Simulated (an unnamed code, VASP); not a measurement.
## One calculation of Si2W, two programs

The input INCAR:

```
PREC = Accurate
ENCUT = 500
EDIFF = 1E-6
ISMEAR = 0
SIGMA = 0.15
LREAL = False
LASPH = True
NELM = 120
ALGO = Normal
ISIF = 2
LWAVE = False
LCHARG = True
GGA = PS
LELF = True
LVHAR = True
NBANDS = 43
GGA_COMPAT = False
```

Contents of KPOINTS:

```
Automatic mesh
0
Gamma
  12 12 6
```

The input POSCAR:

```
Si2W
1.0
    4.5760866017      0.0000000000      0.0000000000
   -2.2880433009      3.9630072470      0.0000000000
    0.0000000000      0.0000000000      6.6033074698
Si W
6 3
Direct
    0.8630143209      0.7260286418      0.5000000000
    0.1906555460      0.8093444540      0.8333333333
    0.6186889080      0.8093444540      0.1666666667
    0.1906555460      0.3813110920      0.5000000000
    0.8630143209      0.1369856791      0.8333333333
    0.2739713582      0.1369856791      0.1666666667
   -0.0567750665      0.4716124667      0.1666666667
    0.5283875333      0.4716124667      0.8333333333
    0.5283875333      0.0567750665      0.5000000000
```

Input for the unnamed code:

```yaml
crystal:
  lattice:
    - [4.5760866017, 0.0, 0.0]
    - [-2.2880433009, 3.963007247, 0.0]
    - [0.0, 0.0, 6.6033074698]
  atoms:
    - { symbol: Si, position: [0.8630143209, 0.7260286418, 0.5] }
    - { symbol: Si, position: [0.190655546, 0.809344454, 0.8333333333] }
    - { symbol: Si, position: [0.618688908, 0.809344454, 0.1666666667] }
    - { symbol: Si, position: [0.190655546, 0.381311092, 0.5] }
    - { symbol: Si, position: [0.8630143209, 0.1369856791, 0.8333333333] }
    - { symbol: Si, position: [0.2739713582, 0.1369856791, 0.1666666667] }
    - { symbol: W, position: [-0.0567750665, 0.4716124667, 0.1666666667] }
    - { symbol: W, position: [0.5283875333, 0.4716124667, 0.8333333333] }
    - { symbol: W, position: [0.5283875333, 0.0567750665, 0.5] }
basis:
  ecutwfc: 420
kpoints:
  mp_grid: { grid: [12, 12, 6] }
hamiltonian:
  xc: pbesol
scf:
  occupations: { method: gaussian, width: 0.15 }
output:
  forces: true
  stress: true
  eigenvalues: true
```

Change from the starting cell: mode 4 (154.8 1/cm) frozen in, largest displacement +0.225 Å.

Alike in both runs: task single point; functional PBEsol; k mesh 12 × 12 × 6; occupations gaussian, width 0.15 eV; no spin polarisation.

|  | VASP | unnamed code |
| --- | --- | --- |
| version | VASP 6.6.1 | unnamed code |
| potentials or method | VASP PAW PBE potentials, release 64 (Si, W_sv) | scalar-relativistic, plane waves, PAW |
| plane-wave cutoff (eV) | 500 | 420 |
| valence electrons in the cell | 66 | 66 |

```tsv
	VASP	unnamed code	unnamed code less VASP
gap on the k mesh at the Fermi level (eV)	none	none	-
pressure (GPa)	2.1	1.7	-0.35
traceless stress, the component that is largest in VASP (GPa)	3.11	3.09	-0.024
rms of the force components (eV/Å)	0.974	0.973	-0.0010
```

VASP's potentials were made for PBE, not for PBEsol. Atom by atom the forces differ by 0.002 eV/Å (rms over components). A gap of «none» marks a metal or a gap that the smearing closes. The functional is the same, so the differences come from potentials, cutoffs and numerics.

Neither program's run includes spin-orbit coupling.

Time and hardware:

- unnamed code: 5.6 s of wall time on 2 threads of an AMD EPYC 9R45 (Zen 5), started by `dft run input.yaml --threads 2 --pin off --max-ram 5120MiB --backend cpu --events-out ev --progress --plain --runs-dir out`.

Each run was timed once on a host shared with other jobs, which can slow it. A run may also have computed things that aren't shown. The unnamed code was a development build. These times show the scale of the cost.
